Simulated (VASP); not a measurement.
## CsI: single point with r2SCAN

CsI:

```xyz
2
Lattice="4.2014 0.0000 0.0000 0.0000 4.2014 0.0000 0.0000 0.0000 4.9320" Properties=species:S:1:pos:R:3 pbc="T T T"
Cs    0.0000    0.0000    0.0000
I     2.1007    2.1007    2.4660
```

This cell differs from its parent crystal: strain -0.080 along x and y, +0.080 along z.

| Quantity | Value |
| --- | --- |
| Program | VASP 6.6.1 |
| Task | single point |
| Functional | r2SCAN |
| Potentials or basis | VASP PAW PBE potentials, release 64 (Cs_sv, I) |
| Cutoff | 520 eV |
| k mesh | 6 × 6 × 6 |
| Occupations | gaussian, width 0.05 eV |
| Spin | no spin polarisation |
| Dipole correction | no |
| Further INCAR settings | ALGO = Normal; EDIFF = 1e-06; NBANDS = 15 |

| Quantity | Value |
| --- | --- |
| Pressure | 1.9 GPa |
| Band gap on the k mesh | 3.61 eV (least direct gap 3.73 eV) |

Stress tensor (GPa, compression positive):
```
 3.02  0.00  0.00
 0.00  3.02  0.00
 0.00  0.00 -0.20
```

Levels at points of the mesh, in eV from the valence-band top:
| k point | band 4 | band 5 | band 6 | band 7 | band 8 | band 9 | band 10 | band 11 | band 12 | band 13 |
| --- | --- | --- | --- | --- | --- | --- | --- | --- | --- | --- |
| (0.00, 0.00, 0.00) | -7.60 | -7.60 | -0.85 | -0.12 | -0.12 | 3.61 | 4.26 | 4.82 | 7.87 | 7.87 |
| (0.50, 0.00, 0.00) | -7.66 | -7.50 | -2.22 | -1.19 | -0.16 | 5.20 | 6.71 | 7.62 | 7.80 | 8.03 |
| (0.50, 0.50, 0.00) | -8.27 | -7.57 | -1.43 | -1.43 | -0.74 | 4.28 | 4.47 | 5.44 | 5.44 | 10.96 |
| (0.00, 0.00, 0.50) | -7.56 | -7.56 | -2.07 | -0.34 | -0.34 | 4.92 | 6.25 | 6.99 | 7.16 | 9.06 |
| (0.50, 0.00, 0.50) | -7.96 | -7.48 | -1.51 | -1.11 | 0.00 | 4.28 | 5.53 | 6.54 | 7.04 | 8.59 |
| (0.50, 0.50, 0.50) | -8.18 | -7.75 | -1.96 | -1.96 | -1.74 | 7.00 | 7.30 | 7.97 | 7.97 | 8.50 |

Run time: 2.2 min on 1 thread of Intel(R) Xeon(R) Platinum 8375C CPU @ 2.90GHz (Ice Lake), on a shared host, peak memory 0.23 GiB.

Caveat: the cell differs from its parent crystal (strain -0.080 along x and y, +0.080 along z); the PAW data sets were made with another functional, which shifts forces and pressure a little; spin-orbit coupling is left out, which moves the levels of the heavy elements. A k mesh can miss the band edges.
